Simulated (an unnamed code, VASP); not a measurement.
Ta2N in VASP and in the unnamed code

The input INCAR:

```
SYSTEM = Ta2N
PREC = Accurate
ENCUT = 600
EDIFF = 1E-6
ISMEAR = 0
SIGMA = 0.1
LREAL = .FALSE.
LASPH = .TRUE.
NELM = 80
ALGO = Normal
ISIF = 3
LWAVE = .FALSE.
LCHARG = .FALSE.
GGA = PS
IBRION = 2
NSW = 100
EDIFFG = -0.002
```

The input KPOINTS:

```
regular mesh
0
G
  15 15 10
  0 0 0
```

Contents of POSCAR:

```
Ta2N
1.0
    3.0849617684     -0.0000000029      0.0000000000
   -1.5424808817      2.6716552626      0.0000000000
    0.0000000000      0.0000000000      4.8115718848
Ta N
2 1
Direct
    0.6666666667      0.3333333333      0.7479574794
    0.3333333333      0.6666666667      0.2520425206
    0.0000000000      0.0000000000      0.0000000000
```

Input for the unnamed code:

```yaml
crystal:
  lattice:
    - [3.0849617684, -2.9e-09, 0.0]
    - [-1.5424808817, 2.6716552626, 0.0]
    - [0.0, 0.0, 4.8115718848]
  atoms:
    - { symbol: Ta, position: [0.6666666667, 0.3333333333, 0.7479574794] }
    - { symbol: Ta, position: [0.3333333333, 0.6666666667, 0.2520425206] }
    - { symbol: "N", position: [0.0, 0.0, 0.0] }
basis:
  ecutwfc: 420
kpoints:
  mp_grid: { grid: [15, 15, 10] }
hamiltonian:
  xc: pbesol
  pseudopotentials: { kind: paw, paw: { folder: soft_1 } }
scf:
  occupations: { method: gaussian, width: 0.1 }
output:
  forces: true
  stress: true
  eigenvalues: true
  write_density: true
  write_potential: true
  elf: true
  volumetric_format: npy
relax:
  adjacent_minimum: "off"
  f_tol: 0.002
  max_steps: 80
  cell: { stress_tol: 0.02 }
```

Alike in both runs: task relaxation of cell and atoms; functional PBEsol; k mesh 15 × 15 × 10; occupations gaussian, width 0.1 eV; no spin polarisation.

|  | VASP | unnamed code |
| --- | --- | --- |
| version | VASP 6.6.1 | unnamed code |
| potentials or method | VASP PAW PBE potentials, release 64 (Ta_pv, N) | scalar-relativistic, plane waves, PAW |
| plane-wave cutoff (eV) | 600 | 420 |
| valence electrons in the cell | 27 | 31 |

The unnamed code gave:

- gap on the k mesh at the Fermi level, each at its own relaxed structure (eV): none
- relaxed volume (Å³/atom): 13.20
- relaxed length of the cell vector where the two differ most in proportion (Å): 3.078

What did VASP give for the same quantities?

gap on the k mesh at the Fermi level, each at its own relaxed structure (eV): none; relaxed volume (Å³/atom): 13.22; relaxed length of the cell vector where the two differ most in proportion (Å): 3.080.

VASP's potentials were made for PBE, not for PBEsol, and the unnamed code warns of the same on its side. A gap of «none» marks a metal or a gap that the smearing closes. VASP's potentials hold 27 valence electrons a cell and the unnamed code's 31, so a difference there can come from the potentials and not from the codes.

Neither program's run includes spin-orbit coupling.

Cost of the runs:

- unnamed code: 14 s of wall time on 4 threads of an Arm Neoverse V2, started by `dft run input.yaml --threads 4 --pin off --max-ram 10240MiB --backend cpu --events-out ev --progress --plain --runs-dir out`.

Each run was timed once on a shared host, so it is rough. The unnamed code's time covers its whole relaxation, of 6 steps. The unnamed code was a development build.
